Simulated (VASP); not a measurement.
# Fe2As2Os (P1) in VASP: single point with PBE

Aim: the single point of Fe2As2Os with PBE.

Everything below comes from runs of VASP 6.6.1. Logs are shortened: lines on timing, memory, paths and dates and some standing lists are left out, and cuts for length are marked.

**1. The cell of the first run**

The typed cell holds 5 atoms: a = 3.653 Å, b = 3.643 Å, c = 6.530 Å, α = 74.02°, β = 74.11°, γ = 90.05°.

**2. Single point, PBE**

INCAR reads:

```
SYSTEM = Fe2As2Os
  PREC = Accurate
  ENCUT = 600
  EDIFF = 1E-6
  ISMEAR = -1
  SIGMA = 0.1
  LREAL = .FALSE.
  LASPH = .TRUE.
  NELM = 120
  ALGO = Normal
  ISIF = 2
  LWAVE = .FALSE.
  LCHARG = .FALSE.
  GGA = PE
  NBANDS = 25
  GGA_COMPAT = .FALSE.
```

KPOINTS reads:

```
Automatic mesh
0
Gamma
  5 5 3
  0.5 0 0.5
```

POSCAR reads:

```
Fe2As2Os
1.0
   -0.0014460000      3.6531820000      0.0113580000
    3.6431860000     -0.0014460000      0.0069090000
    1.8095150000      1.8072010000     -6.0087080000
Os As Fe
1 2 2
Direct
    0.0134400000      0.9880880000      0.0063230000
    0.3548870000      0.3318500000      0.3407290000
    0.5932620000      0.6816040000      0.7107820000
    0.8068810000      0.2172270000      0.4721880000
    0.2623060000      0.7357910000      0.4913800000
```

Potentials or basis: VASP PAW PBE potentials, release 64 (Os, As, Fe).

Launch:

```
cat potpaw_PBE.64/Os/POTCAR potpaw_PBE.64/As/POTCAR potpaw_PBE.64/Fe/POTCAR > POTCAR
mpirun -np 1 vasp_std > vasp.out
```

OUTCAR:

```text
SYSTEM = Fe2As2Os
   PREC = Accurate
   ENCUT = 600
   EDIFF = 1E-6
   ISMEAR = -1
   LREAL = .FALSE.
   LASPH = .TRUE.
   NELM = 120
   ISIF = 2
   GGA = PE

 ion  position               nearest neighbor table
   1  0.013  0.988  0.006-   3 2.90   3 3.11
   2  0.355  0.332  0.341-   4 1.94   5 1.97   4 2.05   5 2.11
   3  0.593  0.682  0.711-   5 2.08   4 2.12   5 2.45   4 2.59   1 2.90   1 3.11
   4  0.807  0.217  0.472-   2 1.94   2 2.05   3 2.12   5 2.42   5 2.57   3 2.59   5 2.61   5 2.75

   5  0.262  0.736  0.491-   2 1.97   3 2.08   2 2.11   4 2.42   3 2.45   4 2.57   4 2.61   4 2.75

  LATTYP: Found a triclinic cell.
 ALAT       =     6.5437910417
 B/A-ratio  =     0.5567403994
 C/A-ratio  =     0.5582696512
 COS(alpha) =     0.0007868232
 COS(beta)  =     0.2736427584
 COS(gamma) =     0.2820679181

  Lattice vectors:

 A1 = (  -1.8336710000,   1.8086470000,  -6.0156170000)
 A2 = (  -3.6431860000,   0.0014460000,  -0.0069090000)
 A3 = (  -0.0014460000,   3.6531820000,   0.0113580000)

Analysis of symmetry for initial positions (statically):
=====================================================================
 Subroutine PRICEL returns:
 Original cell was already a primitive cell.

 Routine SETGRP: Setting up the symmetry group for a
 triclinic supercell.

 Subroutine GETGRP returns: Found  1 space group operations
 (whereof  1 operations were pure point group operations)
 out of a pool of  2 trial point group operations.

The static configuration has the point symmetry C_1 .

Analysis of symmetry for dynamics (positions and initial velocities):
=====================================================================
 Subroutine PRICEL returns:
 Original cell was already a primitive cell.

 Routine SETGRP: Setting up the symmetry group for a
 triclinic supercell.

 Subroutine GETGRP returns: Found  1 space group operations
 (whereof  1 operations were pure point group operations)
 out of a pool of  2 trial point group operations.

The dynamic configuration has the point symmetry C_1 .

 Subroutine INISYM returns: Found  1 space group operations
 (whereof  1 operations are pure point group operations),
 and found     1 'primitive' translations

----------------------------------------------------------------------------------------

                                     Primitive cell

  volume of cell :      80.0917

  direct lattice vectors                    reciprocal lattice vectors
    -0.001446000  3.653182000  0.011358000    -0.000047413  0.273478264  0.082238045
     3.643186000 -0.001446000  0.006909000     0.274328381 -0.000148129  0.082569102
     1.809515000  1.807201000 -6.008708000     0.000315342  0.000516774 -0.166174737

  length of vectors
     3.653199943  3.643192838  6.530305645     0.285575663  0.286485146  0.166175840

  position of ions in fractional coordinates (direct lattice)
     0.013440000  0.988088000  0.006323000
     0.354887000  0.331850000  0.340729000
     0.593262000  0.681604000  0.710782000
     0.806881000  0.217227000  0.472188000
     0.262306000  0.735791000  0.491380000

  ion indices of the primitive-cell ions
   primitive index   ion index
                 1           1
                 2           2
                 3           3
                 4           4
                 5           5

----------------------------------------------------------------------------------------

 KPOINTS: Automatic mesh

Automatic generation of k-mesh.
 Grid dimensions read from file:
 generate k-points for:    5    5    3

 Generating k-lattice:

  Cartesian coordinates                     Fractional coordinates (reciprocal lattice)
    -0.000009483  0.054695653  0.016447609     0.200000000 -0.000000000 -0.000000000
     0.054865676 -0.000029626  0.016513820    -0.000000000  0.200000000  0.000000000
     0.000105114  0.000172258 -0.055391579     0.000000000  0.000000000  0.333333333

  Length of vectors
     0.057115133  0.057297029  0.055391947

  Shift w.r.t. Gamma in fractional coordinates (k-lattice)
     0.500000000  0.000000000  0.500000000

 Subroutine IBZKPT returns following result:
 ===========================================

 Found     38 irreducible k-points:

 Following reciprocal coordinates:
            Coordinates               Weight
  0.100000 -0.000000  0.166667      2.000000
  0.300000  0.000000  0.166667      2.000000
  0.500000 -0.000000  0.166667      2.000000
 -0.300000  0.000000  0.166667      2.000000
 -0.100000  0.000000  0.166667      2.000000
  0.100000  0.200000  0.166667      2.000000
[... 16 lines left out ...]
  0.500000 -0.200000  0.166667      2.000000
 -0.300000 -0.200000  0.166667      2.000000
 [... further k-points ...]
   k-points           NKPTS =     38   k-points in BZ     NKDIM =     38   number of bands    NBANDS=     25
   number of dos      NEDOS =    301   number of ions     NIONS =      5
   total plane-waves  NPLWV =  48600
   dimension x,y,z NGX =    30 NGY =   30 NGZ =   54
   dimension x,y,z NGXF=    60 NGYF=   60 NGZF=  108
   ions per type =               1   2   2
   NGX,Y,Z   is equivalent  to a cutoff of  13.65, 13.69, 13.75 a.u.
   NGXF,Y,Z  is equivalent  to a cutoff of  27.30, 27.38, 27.49 a.u.
 SYSTEM =  Fe2As2Os
   PREC   = accura    normal or accurate (medium, high low for compatibility)
   ISTART =      0    job   : 0-new  1-cont  2-samecut
   ICHARG =      2    charge: 1-file 2-atom 10-const
   ISPIN  =      1    spin polarized calculation?
   LNONCOLLINEAR =      F non collinear calculations
   LSORBIT =      F    spin-orbit coupling
   LASPH  =      T    aspherical Exc in radial PAW
   ENCUT  =  600.0 eV  44.10 Ry    6.64 a.u.   7.30  7.28 13.04*2*pi/ulx,y,z
   NELM   =    120;   NELMIN=  2; NELMDL= -5     # of ELM steps
   EDIFF  = 0.1E-05   stopping-criterion for ELM
   LREAL  =      F    real-space projection
   EDIFFG = 0.1E-04   stopping-criterion for IOM
   NSW    =      0    number of steps for IOM
   IBRION =     -1    ionic relax: 0-MD 1-quasi-New 2-CG
   NFREE  =      0    steps in history (QN), initial steepest desc. (CG)
   ISIF   =      2    stress and relaxation
   ISYM   =      2    0-nonsym 1-usesym 2-fastsym
   POTIM  = 0.5000    time-step for ionic-motion
   TEBEG  =    0.0;   TEEND  =   0.0 temperature during run
   PSTRESS=    0.0 pullay stress
   NELECT =      34.0000    total number of electrons
   NUPDOWN=      -1.0000    fix difference up-down
   EMIN   =  10.00;   EMAX   =-10.00  energy-range for DOS
   EFERMI =   0.00;   METHOD = LEGACY
   ISMEAR =    -1;   SIGMA  =   0.10  broadening in eV -4-tet -1-fermi 0-gaus
   EFERMI_NEDOS =   21; number of points for ismear=-14 and -15
   IALGO  =     38    algorithm
   IMIX   =      4    mixing-type and parameters
     AMIX     =   0.40;   BMIX     =  1.00
     AMIX_MAG =   1.60;   BMIX_MAG =  1.00
  volume/ion in A,a.u.               =      16.02       108.10
  Fermi-wavevector in a.u.,A,eV,Ry     =   1.230378  2.325078 20.596913  1.513830
  Thomas-Fermi vector in A             =   2.365229
   LORBIT       =      0    0 simple, 1 ext, 2 COOP (PROOUT), +10 PAW based schemes
   GGA     = PE    functional components
   LHFCALC =     F    Hartree Fock is set to
   AEXX    =    0.0000 exact exchange contribution
   IVDW    =     0    specifies the selected vdW correction
   LEPSILON=     F    determine dielectric tensor
   LRPA    =     F    only Hartree local field effects (RPA)
 non-spin polarized calculation
  energy-cutoff  :      600.00
  volume of cell :       80.09
 maximum number of plane-waves:      2684
 NGX is ok and might be reduce to    30

 number of electron      34.0000005 magnetization

 Free energy of the ion-electron system (eV)
  ---------------------------------------------------
  ext. energy  EPLUGINS =         0.00000000
  ---------------------------------------------------
  free energy    TOTEN  =       -29.12693915 eV

  energy without entropy =      -28.88242999  energy(sigma->0) =      -29.00468457

 E-fermi :   5.7433     XC(G=0): -11.5247

 val. band max:        5.7363084985   @ k =   0.1000   0.2000   0.1667
 cond. band min:       5.7598150417   @ k =   0.5000  -0.4000   0.1667
 fundamental gap:      0.0235065432
 Fermi energy:         5.7433032643

 k-point     1 :       0.1000   -0.0000    0.1667
  band No.  band energies     occupation
      1      -7.9947      2.00000
      2      -5.7354      2.00000
      3      -0.4880      2.00000
      4       0.7913      2.00000
      5       1.2513      2.00000
      6       1.6331      2.00000
[... 17 lines left out ...]
     24      10.4290      0.00000
     25      11.0927      0.00000

 k-point     2 :       0.3000    0.0000    0.1667
  band No.  band energies     occupation
      1      -7.3402      2.00000
      2      -5.6400      2.00000
      3       0.1225      2.00000
      4       0.4238      2.00000
      5       0.8314      2.00000
      6       1.4554      2.00000
[... 17 lines left out ...]
     24      10.3429      0.00000
     25      11.5402      0.00000

 k-point     3 :       0.5000   -0.0000    0.1667
  band No.  band energies     occupation
      1      -6.6471      2.00000
      2      -5.8137      2.00000
      3      -0.6806      2.00000
      4       0.1921      2.00000
      5       1.3490      2.00000
      6       1.4464      2.00000
[... 552 lines left out ...]
 k-point    23 :       0.5000   -0.2000    0.1667
  band No.  band energies     occupation
      1      -6.3701      2.00000
      2      -5.6522      2.00000
      3      -0.5012      2.00000
      4       0.0700      2.00000
      5       1.1898      2.00000
      6       1.5771      2.00000
[... 17 lines left out ...]
     24       9.0105      0.00000
     25      11.2138      0.00000

 k-point    24 :      -0.3000   -0.2000    0.1667
  band No.  band energies     occupation
      1      -6.9130      2.00000
      2      -5.6852      2.00000
      3       0.0000      2.00000
      4       0.3229      2.00000
      5       0.8425      2.00000
      6       1.7088      2.00000
[... 17 lines left out ...]
     24       9.1796      0.00000
     25      11.6962      0.00000

 [... further k-points ...]

------------------------ aborting loop because EDIFF is reached ----------------------------------------

  FORCE on cell =-STRESS in cart. coord.  units (eV):
  Direction    XX          YY          ZZ          XY          YZ          ZX
  --------------------------------------------------------------------------------------
  -------------------------------------------------------------------------------------
  Total       11.2737593     16.1229279      0.8764492      0.8756076     -1.4958712      1.5476824
  in kB      225.5234748    322.5276182     17.5327379     17.5159025    -29.9238320     30.9602773
  external PRESSURE =     188.5279437 kB  Pullay stress =       0.0000000 kB

 VOLUME and BASIS-vectors are now :
 -----------------------------------------------------------------------------
  energy-cutoff  :      600.00
  volume of cell :       80.09
      direct lattice vectors                 reciprocal lattice vectors
    -0.001446000  3.653182000  0.011358000    -0.000047413  0.273478264  0.082238045
     3.643186000 -0.001446000  0.006909000     0.274328381 -0.000148129  0.082569102
     1.809515000  1.807201000 -6.008708000     0.000315342  0.000516774 -0.166174737

 POSITION                                       TOTAL-FORCE (eV/Angst)
 -----------------------------------------------------------------------------------
      3.61121      0.05910     -0.03101        -0.190095      0.298702     -0.091057
      1.82503      1.91175     -2.04102        -2.029939      2.833697      9.356748
      3.76852      3.45083     -4.25943        -1.755918      2.097915     -4.636740
      1.64466      3.80071     -2.82657         2.248377     -3.389537     -2.143597
      3.56940      1.84521     -2.94450         1.727575     -1.840777     -2.485355
 -----------------------------------------------------------------------------------
    total drift:                               -0.000751      0.000554      0.000128

  FREE ENERGIE OF THE ION-ELECTRON SYSTEM (eV)
  ---------------------------------------------------
  free  energy   TOTEN  =       -29.1269391534 eV

  energy  without entropy=      -28.8824299880  energy(sigma->0) =      -29.00468457
```

Wall time 2.7 min (1 thread of Intel Xeon 8481C, shared host); peak memory 0.27 GiB.

What came out:

- Free energy: -29.1269 eV
- Pressure: 18.9 GPa
- Largest force: 9.985 eV/Å
- Band gap on the k mesh: zero (bands 17 and 18 overlap by 0.29 eV)

Forces on the atoms (eV/Å):
```
Os  -0.190  0.299 -0.091
As  -2.030  2.834  9.357
As  -1.756  2.098 -4.637
Fe   2.248 -3.390 -2.144
Fe   1.728 -1.841 -2.485
```

Caveat: the k points lie up to 0.36 Å⁻¹ apart; spin-orbit coupling is left out, which moves the levels of the heavy elements; the run has no spin polarisation; forces of over 1 eV/Å act on the atoms, so gaps and moduli don't describe the material at rest.

The gap in the log of VASP goes by the Fermi energy; the results here count the filled bands.